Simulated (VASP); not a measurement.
# HfB5C2 (P-1) in VASP: single point with PBE

Aim: the single point of HfB5C2 with PBE.

Program: VASP 6.6.1. These are calculated values, not measurements. Logs are shortened: lines on timing, memory, paths and dates and some standing lists are left out, and cuts for length are marked.

**1. The cell of the first run**

The typed cell holds 8 atoms: a = 4.185 Å, b = 3.993 Å, c = 4.570 Å, α = 90.00°, β = 89.65°, γ = 74.34°.

The cell was generated, and may not be a known phase.

**2. Single point, PBE**

INCAR

```
SYSTEM = HfB5C2
PREC = Accurate ; ENCUT = 600
EDIFF = 1E-6 ; ISMEAR = 0
SIGMA = 0.2 ; LREAL = .False.
LASPH = .True. ; NELM = 120
ALGO = Normal ; ISIF = 2
LWAVE = .False. ; LCHARG = .False.
GGA = PE ; NBANDS = 26
GGA_COMPAT = .False.
```

KPOINTS

```
regular mesh
0
Gamma
  5 4 3
  0 0 0
```

POSCAR

```
HfB5C2
1.0
    4.1448751243     -0.5315934046     -0.2214072468
    1.5322803362      3.6569027821     -0.4727486883
    0.3279078592      0.4490188450      4.5357953219
Hf B C
1 5 2
Direct
    0.5000000000      0.0000000000      0.5000000000
    0.5000000000      0.0000000000      0.0000000000
    0.0000000000      0.5000000000      0.5000000000
    0.0000000000      0.5000000000      0.0000000000
    0.5000000000      0.5000000000      0.0000000000
    0.0000000000      0.0000000000      0.5000000000
    0.5000000000      0.5000000000      0.5000000000
    0.0000000000      0.0000000000      0.0000000000
```

Potentials or basis: VASP PAW PBE potentials, release 64 (Hf_pv, B, C).

On the command line:

```bash
$ cat potpaw_PBE.64/Hf_pv/POTCAR potpaw_PBE.64/B/POTCAR potpaw_PBE.64/C/POTCAR > POTCAR
$ mpirun -np 1 vasp_std > vasp.out
```

OUTCAR:

```text
SYSTEM = HfB5C2
   PREC = Accurate
   ENCUT = 600
   EDIFF = 1E-6
   ISMEAR = 0
   LREAL = .False.
   LASPH = .True.
   NELM = 120
   ISIF = 2
   GGA = PE

 ion  position               nearest neighbor table
   1  0.500  0.000  0.500-   7 2.00   7 2.00   6 2.09   6 2.09   2 2.28   2 2.28   3 2.47   3 2.47

   2  0.500  0.000  0.000-   5 2.00   5 2.00   8 2.09   8 2.09   1 2.28   1 2.28
   3  0.000  0.500  0.500-   6 2.00   6 2.00   7 2.09   7 2.09   1 2.47   1 2.47
   4  0.000  0.500  0.000-   8 2.00   8 2.00   5 2.09   5 2.09
   5  0.500  0.500  0.000-   2 2.00   2 2.00   4 2.09   4 2.09
   6  0.000  0.000  0.500-   3 2.00   3 2.00   1 2.09   1 2.09
   7  0.500  0.500  0.500-   1 2.00   1 2.00   3 2.09   3 2.09
   8  0.000  0.000  0.000-   4 2.00   4 2.00   2 2.09   2 2.09

  LATTYP: Found a triclinic cell.
 ALAT       =     4.1846866684
 B/A-ratio  =     1.1811891451
 C/A-ratio  =     1.0920163446
 COS(alpha) =     0.0051359510
 COS(beta)  =     0.0060756149
 COS(gamma) =     0.6284801652

  Lattice vectors:

 A1 = (  -4.1448751243,   0.5315934046,   0.2214072468)
 A2 = (  -2.6125947881,   4.1884961867,  -0.2513414415)
 A3 = (  -0.3279078592,  -0.4490188450,  -4.5357953219)

Analysis of symmetry for initial positions (statically):
=====================================================================
 Subroutine PRICEL returns:
 Original cell was already a primitive cell.

 Routine SETGRP: Setting up the symmetry group for a
 triclinic supercell.

 Subroutine GETGRP returns: Found  2 space group operations
 (whereof  2 operations were pure point group operations)
 out of a pool of  2 trial point group operations.

The static configuration has the point symmetry S_2 .

Analysis of symmetry for dynamics (positions and initial velocities):
=====================================================================
 Subroutine PRICEL returns:
 Original cell was already a primitive cell.

 Routine SETGRP: Setting up the symmetry group for a
 triclinic supercell.

 Subroutine GETGRP returns: Found  2 space group operations
 (whereof  2 operations were pure point group operations)
 out of a pool of  2 trial point group operations.

The dynamic configuration has the point symmetry S_2 .

 Subroutine INISYM returns: Found  2 space group operations
 (whereof  2 operations are pure point group operations),
 and found     1 'primitive' translations

----------------------------------------------------------------------------------------

                                     Primitive cell

  volume of cell :      73.5209

  direct lattice vectors                    reciprocal lattice vectors
     4.144875124 -0.531593405 -0.221407247     0.228495946 -0.096640882 -0.006951821
     1.532280336  3.656902782 -0.472748688     0.031443872  0.256701120 -0.027685185
     0.327907859  0.449018845  4.535795322     0.014430922  0.022037618  0.217243639

  length of vectors
     4.184686668  3.993032971  4.569746239     0.248189816  0.260097388  0.218834885

  position of ions in fractional coordinates (direct lattice)
     0.500000000  0.000000000  0.500000000
     0.500000000  1.000000000  1.000000000
     0.000000000  0.500000000  0.500000000
     0.000000000  0.500000000  0.000000000
     0.500000000  0.500000000  1.000000000
     0.000000000  0.000000000  0.500000000
     0.500000000  0.500000000  0.500000000
     0.000000000  0.000000000  0.000000000

  ion indices of the primitive-cell ions
   primitive index   ion index
                 1           1
                 2           2
                 3           3
                 4           4
                 5           5
                 6           6
                 7           7
                 8           8

----------------------------------------------------------------------------------------

 KPOINTS: regular mesh

Automatic generation of k-mesh.
 Grid dimensions read from file:
 generate k-points for:    5    4    3

 Generating k-lattice:

  Cartesian coordinates                     Fractional coordinates (reciprocal lattice)
     0.045699189 -0.019328176 -0.001390364     0.200000000 -0.000000000 -0.000000000
     0.007860968  0.064175280 -0.006921296    -0.000000000  0.250000000  0.000000000
     0.004810307  0.007345873  0.072414546     0.000000000  0.000000000  0.333333333

  Length of vectors
     0.049637963  0.065024347  0.072944962

  Shift w.r.t. Gamma in fractional coordinates (k-lattice)
     0.000000000  0.000000000  0.000000000

 Subroutine IBZKPT returns following result:
 ===========================================

 Found     31 irreducible k-points:

 Following reciprocal coordinates:
            Coordinates               Weight
  0.000000  0.000000  0.000000      1.000000
  0.200000  0.000000 -0.000000      2.000000
  0.400000 -0.000000 -0.000000      2.000000
 -0.000000  0.250000 -0.000000      2.000000
  0.200000  0.250000  0.000000      2.000000
  0.400000  0.250000 -0.000000      2.000000
[... 16 lines left out ...]
  0.200000  0.500000  0.333333      2.000000
  0.400000  0.500000  0.333333      2.000000
 [... further k-points ...]
   k-points           NKPTS =     31   k-points in BZ     NKDIM =     31   number of bands    NBANDS=     26
   number of dos      NEDOS =    301   number of ions     NIONS =      8
   total plane-waves  NPLWV =  46080
   dimension x,y,z NGX =    36 NGY =   32 NGZ =   40
   dimension x,y,z NGXF=    72 NGYF=   64 NGZF=   80
   ions per type =               1   5   2
   NGX,Y,Z   is equivalent  to a cutoff of  14.30, 13.32, 14.55 a.u.
   NGXF,Y,Z  is equivalent  to a cutoff of  28.60, 26.65, 29.10 a.u.
 SYSTEM =  HfB5C2
   PREC   = accura    normal or accurate (medium, high low for compatibility)
   ISTART =      0    job   : 0-new  1-cont  2-samecut
   ICHARG =      2    charge: 1-file 2-atom 10-const
   ISPIN  =      1    spin polarized calculation?
   LNONCOLLINEAR =      F non collinear calculations
   LSORBIT =      F    spin-orbit coupling
   LASPH  =      T    aspherical Exc in radial PAW
   ENCUT  =  600.0 eV  44.10 Ry    6.64 a.u.   8.36  7.98  9.13*2*pi/ulx,y,z
   NELM   =    120;   NELMIN=  2; NELMDL= -5     # of ELM steps
   EDIFF  = 0.1E-05   stopping-criterion for ELM
   LREAL  =      F    real-space projection
   EDIFFG = 0.1E-04   stopping-criterion for IOM
   NSW    =      0    number of steps for IOM
   IBRION =     -1    ionic relax: 0-MD 1-quasi-New 2-CG
   NFREE  =      0    steps in history (QN), initial steepest desc. (CG)
   ISIF   =      2    stress and relaxation
   ISYM   =      2    0-nonsym 1-usesym 2-fastsym
   POTIM  = 0.5000    time-step for ionic-motion
   TEBEG  =    0.0;   TEEND  =   0.0 temperature during run
   PSTRESS=    0.0 pullay stress
   NELECT =      33.0000    total number of electrons
   NUPDOWN=      -1.0000    fix difference up-down
   EMIN   =  10.00;   EMAX   =-10.00  energy-range for DOS
   EFERMI =   0.00;   METHOD = LEGACY
   ISMEAR =     0;   SIGMA  =   0.20  broadening in eV -4-tet -1-fermi 0-gaus
   EFERMI_NEDOS =   21; number of points for ismear=-14 and -15
   IALGO  =     38    algorithm
   IMIX   =      4    mixing-type and parameters
     AMIX     =   0.40;   BMIX     =  1.00
     AMIX_MAG =   1.60;   BMIX_MAG =  1.00
  volume/ion in A,a.u.               =       9.19        62.02
  Fermi-wavevector in a.u.,A,eV,Ry     =   1.253456  2.368689 21.376824  1.571152
  Thomas-Fermi vector in A             =   2.387308
   LORBIT       =      0    0 simple, 1 ext, 2 COOP (PROOUT), +10 PAW based schemes
   GGA     = PE    functional components
   LHFCALC =     F    Hartree Fock is set to
   AEXX    =    0.0000 exact exchange contribution
   IVDW    =     0    specifies the selected vdW correction
   LEPSILON=     F    determine dielectric tensor
   LRPA    =     F    only Hartree local field effects (RPA)
 non-spin polarized calculation
 Gauss-broadening in eV      SIGMA  =   0.20
  energy-cutoff  :      600.00
  volume of cell :       73.52
 maximum number of plane-waves:      2466
 NGX is ok and might be reduce to    36

 number of electron      33.0000001 magnetization

 Free energy of the ion-electron system (eV)
  ---------------------------------------------------
  ext. energy  EPLUGINS =         0.00000000
  ---------------------------------------------------
  free energy    TOTEN  =       -47.66376416 eV

  energy without entropy =      -47.61332624  energy(sigma->0) =      -47.63854520

 E-fermi :   5.9535     XC(G=0): -11.8672

 val. band max:        5.8680027808   @ k =   0.4000   0.5000   0.3333
 cond. band min:       5.9835282615   @ k =   0.4000   0.5000   0.0000
 fundamental gap:      0.1155254808
 Fermi energy:         5.9534589802

 k-point     1 :       0.0000    0.0000    0.0000
  band No.  band energies     occupation
      1     -23.7782      2.00000
      2     -23.7017      2.00000
      3     -23.5788      2.00000
      4      -8.5146      2.00000
      5      -5.0971      2.00000
      6      -2.1474      2.00000
[... 18 lines left out ...]
     25      11.0822      0.00000
     26      12.1947      0.00000

 k-point     2 :       0.2000    0.0000   -0.0000
  band No.  band energies     occupation
      1     -23.7836      2.00000
      2     -23.7007      2.00000
      3     -23.5768      2.00000
      4      -8.1908      2.00000
      5      -5.1997      2.00000
      6      -3.0055      2.00000
[... 18 lines left out ...]
     25      12.1535      0.00000
     26      12.2663      0.00000

 k-point     3 :       0.4000   -0.0000   -0.0000
  band No.  band energies     occupation
      1     -23.7925      2.00000
      2     -23.6988      2.00000
      3     -23.5735      2.00000
      4      -7.2886      2.00000
      5      -6.0523      2.00000
      6      -3.4438      2.00000
[... 572 lines left out ...]
 k-point    23 :       0.2000    0.5000    0.3333
  band No.  band energies     occupation
      1     -23.8130      2.00000
      2     -23.7382      2.00000
      3     -23.5727      2.00000
      4      -6.1132      2.00000
      5      -5.0558      2.00000
      6      -3.5969      2.00000
[... 18 lines left out ...]
     25      11.4236      0.00000
     26      11.9391      0.00000

 k-point    24 :       0.4000    0.5000    0.3333
  band No.  band energies     occupation
      1     -23.8164      2.00000
      2     -23.7375      2.00000
      3     -23.5697      2.00000
      4      -5.9023      2.00000
      5      -4.4186      2.00000
      6      -3.6960      2.00000
[... 18 lines left out ...]
     25      10.8792      0.00000
     26      12.1473      0.00000

 [... further k-points ...]

------------------------ aborting loop because EDIFF is reached ----------------------------------------

  FORCE on cell =-STRESS in cart. coord.  units (eV):
  Direction    XX          YY          ZZ          XY          YZ          ZX
  --------------------------------------------------------------------------------------
  -------------------------------------------------------------------------------------
  Total        0.2683817      0.2886697     -0.0029469      0.1309942     -0.0309144     -0.0400205
  in kB        5.8486080      6.2907265     -0.0642198      2.8546425     -0.6736897     -0.8721311
  external PRESSURE =       4.0250383 kB  Pullay stress =       0.0000000 kB

 VOLUME and BASIS-vectors are now :
 -----------------------------------------------------------------------------
  energy-cutoff  :      600.00
  volume of cell :       73.52
      direct lattice vectors                 reciprocal lattice vectors
     4.144875124 -0.531593405 -0.221407247     0.228495946 -0.096640882 -0.006951821
     1.532280336  3.656902782 -0.472748688     0.031443872  0.256701120 -0.027685185
     0.327907859  0.449018845  4.535795322     0.014430922  0.022037618  0.217243639

 POSITION                                       TOTAL-FORCE (eV/Angst)
 -----------------------------------------------------------------------------------
      2.23639     -0.04129      2.15719         0.000000      0.000000      0.000000
      2.07244     -0.26580     -0.11070        -0.000000      0.000000      0.000000
      0.93009      2.05296      2.03152        -0.000000      0.000000      0.000000
      0.76614      1.82845     -0.23637        -0.000000      0.000000      0.000000
      2.83858      1.56265     -0.34708        -0.000000     -0.000000     -0.000000
      0.16395      0.22451      2.26790        -0.000000      0.000000      0.000000
      3.00253      1.78716      1.92082        -0.000000     -0.000000      0.000000
      0.00000      0.00000      0.00000        -0.000000      0.000000      0.000000
 -----------------------------------------------------------------------------------
    total drift:                                0.000000     -0.000000      0.000000

  FREE ENERGIE OF THE ION-ELECTRON SYSTEM (eV)
  ---------------------------------------------------
  free  energy   TOTEN  =       -47.6637641583 eV

  energy  without entropy=      -47.6133262372  energy(sigma->0) =      -47.63854520
```

Wall time 64 s (1 thread of Intel Xeon 8481C, shared host); peak memory 0.25 GiB.

What came out:

* Free energy: -47.6638 eV
* Pressure: 0.4 GPa
* Band gap on the k mesh: zero (an odd number of electrons rules out a gap without spin polarisation)

Stress tensor (GPa, compression positive):
```
 0.58  0.29 -0.09
 0.29  0.63 -0.07
-0.09 -0.07 -0.01
```

Levels at points of the mesh, in eV from the Fermi level:
| k point | band 12 | band 13 | band 14 | band 15 | band 16 | band 17 | band 18 | band 19 | band 20 | band 21 |
| --- | --- | --- | --- | --- | --- | --- | --- | --- | --- | --- |
| (0.00, 0.00, 0.00) | -4.12 | -3.06 | -2.24 | -2.13 | -1.42 | 0.34 | 1.03 | 1.28 | 1.63 | 2.24 |
| (0.00, 0.50, 0.00) | -4.12 | -3.95 | -3.68 | -1.34 | -1.10 | -0.78 | 1.73 | 2.63 | 2.72 | 2.97 |

Caveat: the k points lie up to 0.46 Å⁻¹ apart, too coarse for converged energies and pressures of a metal; spin-orbit coupling is left out, which moves the levels of the heavy elements; an odd number of electrons without spin polarisation forces a metal; a magnetic or distorted state may lie lower.

The gap in the log of VASP goes by the Fermi energy; the results here count the filled bands.